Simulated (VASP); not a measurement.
In2O3:

```
In O
1.0
     2.75390    1.58997    4.85346
    -2.75390    1.58997    4.85346
     0.00000   -3.17993    4.85346
In O
4 6
Direct
  0.64292 0.64292 0.64292
  0.85708 0.85708 0.85708
  0.35708 0.35708 0.35708
  0.14292 0.14292 0.14292
  0.04659 0.75000 0.45341
  0.75000 0.45341 0.04659
  0.45341 0.04659 0.75000
  0.95341 0.25000 0.54659
  0.54659 0.95341 0.25000
  0.25000 0.54659 0.95341
```

Base run:

* Program: VASP 6.6.1
* Functional: r2SCAN
* Potentials or basis: VASP PAW PBE potentials, release 64 (In_d, O)
* Cutoff: 520 eV
* k mesh: 6 × 6 × 6
* Occupations: gaussian, width 0.01 eV
* Spin: no spin polarisation

Its results: band gap on the k mesh 1.81 eV (least direct gap 1.85 eV); pressure 1.1 GPa; largest force 0.018 eV/Å.

**Question.** The run is repeated on the same cell with these changes: functional from r2SCAN to PBE; occupations from gaussian, width 0.01 eV to fermi-dirac, width 0.02 eV. What comes out?

**Answer.** Band gap on the k mesh 1.22 eV (least direct gap 1.26 eV); pressure 6.9 GPa; largest force 0.091 eV/Å.

Caveats: spin-orbit coupling is left out, which moves the levels of the heavy elements; the PAW data sets were made with another functional, which shifts forces and pressure a little (at least some runs); the cell stands under pressure (at least some runs).

A k mesh can miss the band edges.

Wall-clock times with 10 atoms in the input: PBE single point, 2.2 min; r2SCAN single point, 11 min. They ran on one MPI rank of Intel Xeon 6975P-C (Granite Rapids). Launch command: `mpirun -np 1 vasp_std > vasp.out`. This isn't a like-for-like benchmark. The hosts were shared with other jobs, which can slow a run.
